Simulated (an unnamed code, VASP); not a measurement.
**MgSnO4 in VASP and in the unnamed code**

```xyz
6
Lattice="3.9839 0.0000 0.0000 0.0000 3.9839 0.0000 0.0000 0.0000 4.2527" Properties=species:S:1:pos:R:3 pbc="T T T"
Mg    1.9919    1.9919    2.1263
Sn    0.0000    0.0000    2.1263
O     0.0000    1.9919    1.0540
O     1.9919    0.0000    3.1987
O     0.0000    1.9919    3.1987
O     1.9919    0.0000    1.0540
```

Alike in both runs: functional PBE; k mesh 10 × 10 × 10; occupations gaussian, width 0.1 eV; no spin polarisation.

The unnamed code relaxed the structure, and its values are those at the end. VASP's run is a single point on that final structure, the one shown.

|  | VASP | unnamed code |
| --- | --- | --- |
| version | VASP 6.6.1 | unnamed code |
| potentials or method | VASP PAW PBE potentials, release 64 (Mg, Sn_d, O) | scalar-relativistic, plane waves, PAW |
| plane-wave cutoff (eV) | 520 | 420 |
| valence electrons in the cell | 40 | 48 |

The unnamed code gave:

- gap on the k mesh at the Fermi level (eV): none
- pressure (GPa): 0.0
- rms of the force components (eV/Å): 0.000

Q: Estimate VASP's values.

A: gap on the k mesh at the Fermi level (eV): none; pressure (GPa): -0.1; rms of the force components (eV/Å): 0.010.

A gap of «none» marks a metal or a gap that the smearing closes. VASP's potentials hold 40 valence electrons a cell and the unnamed code's 48, so a difference there can come from the potentials and not from the codes.

Run times:

|  | VASP | unnamed code |
| --- | --- | --- |
| wall time | not given | 5.4 min |
| run on | 1 core | 1 thread |
| processor | virtual AMD Turin | Intel Xeon at 2.5 GHz (Skylake/Cascade Lake) |
| launch command | `mpirun -np 1 vasp_std > vasp.out` | `dft run input.yaml --threads 1 --pin off --max-ram 2560MiB --backend cpu --events-out ev --progress --plain --runs-dir out` |

Each run was timed once on a shared host, so it is rough. The unnamed code's time covers its whole relaxation, of 8 steps. The unnamed code was a development build.
